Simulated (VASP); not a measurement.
# TmSb2Cl2 (P4/mmm) in VASP: further runs, part 2 of 2

VASP 6.6.1. Earlier steps stand in the parts before.

## Step 3: Single point, PBE

This run uses another cell than the first one, of 28.65 Å³/atom.

Input file INCAR:

```
SYSTEM = TmSb2Cl2
ALGO = Normal ; EDIFF = 1E-6
ENCUT = 500 ; GGA = PE
GGA_COMPAT = .FALSE. ; ISIF = 2
ISMEAR = 0 ; LASPH = .TRUE.
LCHARG = .FALSE. ; LMAXMIX = 6
LREAL = .FALSE. ; LWAVE = .FALSE.
NBANDS = 24 ; NELM = 200
PREC = Accurate ; SIGMA = 0.1
```

Input file KPOINTS:

```
k-points
0
G
  8 8 6
  0 0 0
```

Input file POSCAR:

```
TmSb2Cl2
1.0
    4.9828054260      0.0000000000      0.0000000000
    0.0000000000      4.9828054260      0.0000000000
    0.0000000000      0.0000000000      5.7698296070
Tm Sb Cl
1 2 2
Direct
    0.0000000000      0.0000000000      0.0000000000
    0.0000000000      0.5000000000      0.5000000000
    0.5000000000      0.0000000000      0.5000000000
    0.5000000000      0.5000000000      0.2388501856
    0.5000000000      0.5000000000      0.7611498144
```

Potentials or basis: VASP PAW PBE potentials, release 64 (Tm_3, Sb, Cl), 4f in core.

Launch:

```bash
$ cat potpaw_PBE.64/Tm_3/POTCAR potpaw_PBE.64/Sb/POTCAR potpaw_PBE.64/Cl/POTCAR > POTCAR
$ mpirun -np 1 vasp_std > vasp.out
```

OUTCAR:

```text
SYSTEM = TmSb2Cl2
   EDIFF = 1E-6
   ENCUT = 500
   GGA = PE
   ISIF = 2
   ISMEAR = 0
   LASPH = .TRUE.
   LREAL = .FALSE.
   NELM = 200
   PREC = Accurate

 ion  position               nearest neighbor table
   1  0.000  0.000  0.000-
   2  0.000  0.500  0.500-   4 2.91   5 2.91   4 2.91   5 2.91   3 3.52   3 3.52   3 3.52   3 3.52

   3  0.500  0.000  0.500-   4 2.91   5 2.91   4 2.91   5 2.91   2 3.52   2 3.52   2 3.52   2 3.52

   4  0.500  0.500  0.239-   2 2.91   3 2.91   3 2.91   2 2.91
   5  0.500  0.500  0.761-   2 2.91   3 2.91   3 2.91   2 2.91

  LATTYP: Found a simple tetragonal cell.
 ALAT       =     4.9828054260
 C/A-ratio  =     1.1579480059

  Lattice vectors:

 A1 = (   4.9828054260,   0.0000000000,   0.0000000000)
 A2 = (   0.0000000000,   4.9828054260,   0.0000000000)
 A3 = (   0.0000000000,   0.0000000000,   5.7698296070)

Analysis of symmetry for initial positions (statically):
=====================================================================
 Subroutine PRICEL returns:
 Original cell was already a primitive cell.

[... 176 lines left out ...]

 val. band max:        5.1338303249   @ k =   0.5000   0.0000   0.0000
 cond. band min:       5.1497229008   @ k =   0.3750   0.3750   0.1667
 fundamental gap:      0.0158925759
 Fermi energy:         5.1366024340

 k-point     1 :       0.0000    0.0000    0.0000
  band No.  band energies     occupation
      1     -22.5428      2.00000
      2     -22.5428      2.00000
      3     -22.4571      2.00000
      4     -11.8554      2.00000
      5     -10.5513      2.00000
      6      -4.8932      2.00000
[... 637 lines left out ...]
     23       7.0957      0.00000
     24       7.5585      0.00000

 [... further k-points ...]

------------------------ aborting loop because EDIFF is reached ----------------------------------------

  FORCE on cell =-STRESS in cart. coord.  units (eV):
  Direction    XX          YY          ZZ          XY          YZ          ZX
  --------------------------------------------------------------------------------------
  -------------------------------------------------------------------------------------
  Total       -0.1245604     -0.1245604     -0.1028595      0.0000000      0.0000000     -0.0000000
  in kB       -1.3930914     -1.3930914     -1.1503873      0.0000000      0.0000000     -0.0000000
  external PRESSURE =      -1.3121900 kB  Pullay stress =       0.0000000 kB

 VOLUME and BASIS-vectors are now :
 -----------------------------------------------------------------------------
  energy-cutoff  :      500.00
  volume of cell :      143.26
      direct lattice vectors                 reciprocal lattice vectors
     4.982805426  0.000000000  0.000000000     0.200690156  0.000000000  0.000000000
     0.000000000  4.982805426  0.000000000     0.000000000  0.200690156  0.000000000
     0.000000000  0.000000000  5.769829607     0.000000000  0.000000000  0.173315343

 POSITION                                       TOTAL-FORCE (eV/Angst)
 -----------------------------------------------------------------------------------
      0.00000      0.00000      0.00000         0.000000      0.000000      0.000000
      0.00000      2.49140      2.88491         0.000000      0.000000      0.000000
      2.49140      0.00000      2.88491         0.000000      0.000000      0.000000
      2.49140      2.49140      1.37812        -0.000000     -0.000000      0.027002
      2.49140      2.49140      4.39170         0.000000     -0.000000     -0.027002
 -----------------------------------------------------------------------------------
    total drift:                                0.000000      0.000000      0.000000

  FREE ENERGIE OF THE ION-ELECTRON SYSTEM (eV)
  ---------------------------------------------------
  free  energy   TOTEN  =       -15.7297123655 eV

  energy  without entropy=      -15.7199699614  energy(sigma->0) =      -15.72484116
```

OSZICAR:

```text
N       E                     dE             d eps       ncg     rms          rms(c)
DAV:   1     0.244424151263E+03    0.24442E+03   -0.12056E+04  2912   0.113E+03
DAV:   2     0.186846615807E+02   -0.22574E+03   -0.21320E+03  3816   0.309E+02
DAV:   3    -0.145793791799E+02   -0.33264E+02   -0.31357E+02  4032   0.877E+01
DAV:   4    -0.165509151903E+02   -0.19715E+01   -0.19468E+01  4048   0.257E+01
DAV:   5    -0.166242731532E+02   -0.73358E-01   -0.73281E-01  3880   0.457E+00    0.142E+01
DAV:   6    -0.157853221496E+02    0.83895E+00   -0.16565E+00  4416   0.581E+00    0.823E+00
DAV:   7    -0.157373683859E+02    0.47954E-01   -0.41759E-01  4424   0.304E+00    0.247E+00
DAV:   8    -0.157309406160E+02    0.64278E-02   -0.73918E-02  4248   0.130E+00    0.518E-01
DAV:   9    -0.157298578109E+02    0.10828E-02   -0.14438E-02  4432   0.600E-01    0.129E-01
DAV:  10    -0.157296760335E+02    0.18178E-03   -0.98079E-04  4216   0.167E-01    0.828E-02
DAV:  11    -0.157297082571E+02   -0.32224E-04   -0.25081E-04  4808   0.800E-02    0.233E-02
DAV:  12    -0.157297124825E+02   -0.42254E-05   -0.18917E-05  4160   0.200E-02    0.769E-03
DAV:  13    -0.157297123655E+02    0.11697E-06   -0.38439E-06  3456   0.924E-03
   1 F= -.15729712E+02 E0= -.15724841E+02  d E =-.974240E-02
```

It took 2.8 min on 1 thread of Intel Xeon Platinum 8488C (Sapphire Rapids), shared host; peak memory 0.35 GiB.

Results:

```
Free energy            : -15.7297 eV
Pressure               : -0.1 GPa
Largest force          : 0.027 eV/Å
Band gap on the k mesh : zero (an odd number of electrons rules out a gap without spin polarisation)
```

Forces in eV/Å, atoms in the order of the input:
```
Tm   0.000  0.000  0.000
Sb   0.000  0.000  0.000
Sb   0.000  0.000  0.000
Cl   0.000  0.000  0.027
Cl   0.000  0.000 -0.027
```

Caveat: spin-orbit coupling is left out, which moves the levels of the heavy elements; the 4f electrons are frozen in the core, so they carry no moment and show no levels; an odd number of electrons without spin polarisation forces a metal; a magnetic or distorted state may lie lower; the run has no spin polarisation.

The gap in the log of VASP goes by the Fermi energy; the results here count the filled bands.